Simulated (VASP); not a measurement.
Crystal: ReAu.

```xyz
4
Lattice="3.9800 0.0000 0.0000 0.0000 3.9800 0.0000 0.0000 0.0000 3.9800" Properties=species:S:1:pos:R:3 pbc="T T T"
Re    0.0000    0.0000    0.0000
Re    0.0000    1.9900    1.9900
Au    1.9900    0.0000    1.9900
Au    1.9900    1.9900    0.0000
```

```yaml
Program: VASP 6.6.1
Task: relaxation of cell and atoms
Functional: LDA
Potentials_or_basis: VASP PAW LDA potentials, release 64 (Re, Au)
Cutoff: 600 eV
k_mesh: 5 × 5 × 5
Occupations: gaussian, width 0.05 eV
Spin: no spin polarisation
```

At the start: pressure -9.6 GPa; volume 15.76 Å³/atom.

**Question.** How do energy, volume and symmetry change on relaxing?

**Answer.** Over 11 steps the energy falls by 31.4 meV/atom and the volume is 15.27 Å³/atom (-3.1 %); space group P4/mmm (No. 123, to 0.1 Å) before and after.

Step by step:
| step | energy change (eV) | largest force (eV/Å) | pressure (GPa) | volume (Å³) |
| --- | --- | --- | --- | --- |
| 1 | 0.0000 | 0.0000 | -9.57 | 63.04 |
| 2 | 0.6243 | 0.0000 | 42.40 | 54.81 |
| 3 | -0.0819 | 0.0000 | 0.50 | 60.85 |
| 4 | -0.0822 | 0.0000 | 1.02 | 60.74 |
| 5 | -0.1125 | 0.0000 | 0.55 | 60.88 |
| 6 | -0.1243 | 0.0000 | 0.41 | 60.97 |
| 7 | -0.1097 | 0.0000 | 0.34 | 61.09 |
| 8 | -0.1253 | 0.0000 | 0.39 | 61.01 |
| 9 | -0.1254 | 0.0000 | 0.38 | 61.00 |
| 10 | -0.1245 | 0.0000 | -1.25 | 61.33 |
| 11 | -0.1255 | 0.0000 | 0.00 | 61.08 |

Final structure:
```xyz
4
Lattice="4.1162 0.0000 0.0000 0.0000 3.8520 0.0000 0.0000 0.0000 3.8520" Properties=species:S:1:pos:R:3 pbc="T T T"
Re    0.0000    0.0000    0.0000
Re    0.0000    1.9260    1.9260
Au    2.0581    0.0000    1.9260
Au    2.0581    1.9260    0.0000
```

Run time: the LDA cell relaxation behind this (4 atoms in its input) took 3.3 min (wall time) on one MPI rank of Intel Xeon 8481C. Command: `mpirun -np 1 vasp_std > vasp.out`. The host was shared with other jobs.
